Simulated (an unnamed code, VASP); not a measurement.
**B3C in VASP and in the unnamed code**

```
B C
1.0
     3.90703    0.00000    0.00000
    -1.95351    3.38359    0.00000
     0.00000    0.00000    4.04920
B C
6 2
Direct
  0.37037 0.37037 0.25000
  0.00000 0.37037 0.75000
  0.62963 0.00000 0.25000
  0.62963 0.62963 0.75000
  0.00000 0.62963 0.25000
  0.37037 0.00000 0.75000
  0.00000 0.00000 0.00000
  0.00000 0.00000 0.50000
```

Alike in both runs: task relaxation of cell and atoms; functional PBE; k mesh 12 × 12 × 10; occupations gaussian, width 0.1 eV; no spin polarisation.

|  | VASP | unnamed code |
| --- | --- | --- |
| version | VASP 6.6.1 | unnamed code |
| potentials or method | VASP PAW PBE potentials, release 64 (B, C) | scalar-relativistic, plane waves, PAW |
| plane-wave cutoff (eV) | 600 | 420 |
| valence electrons in the cell | 26 | 26 |

The unnamed code gave:

```
gap on the k mesh at the Fermi level, each at its own relaxed structure (eV)  : none
relaxed volume (Å³/atom)                                                      : 6.49
relaxed length of the cell vector where the two differ most in proportion (Å) : 5.262
```

Estimate VASP's values.

gap on the k mesh at the Fermi level, each at its own relaxed structure (eV): none; relaxed volume (Å³/atom): 6.48; relaxed length of the cell vector where the two differ most in proportion (Å): 5.256.

A gap of «none» marks a metal or a gap that the smearing closes.

Time and hardware:

- unnamed code: 112 s of wall time on 1 thread of an Arm Neoverse V2, started by `dft run input.yaml --threads 1 --pin off --max-ram 2560MiB --backend cpu --events-out ev --progress --plain --runs-dir out`.

Each run was timed once on a shared host, so it is rough. The unnamed code's time covers its whole relaxation, of 17 steps. The unnamed code was a development build.
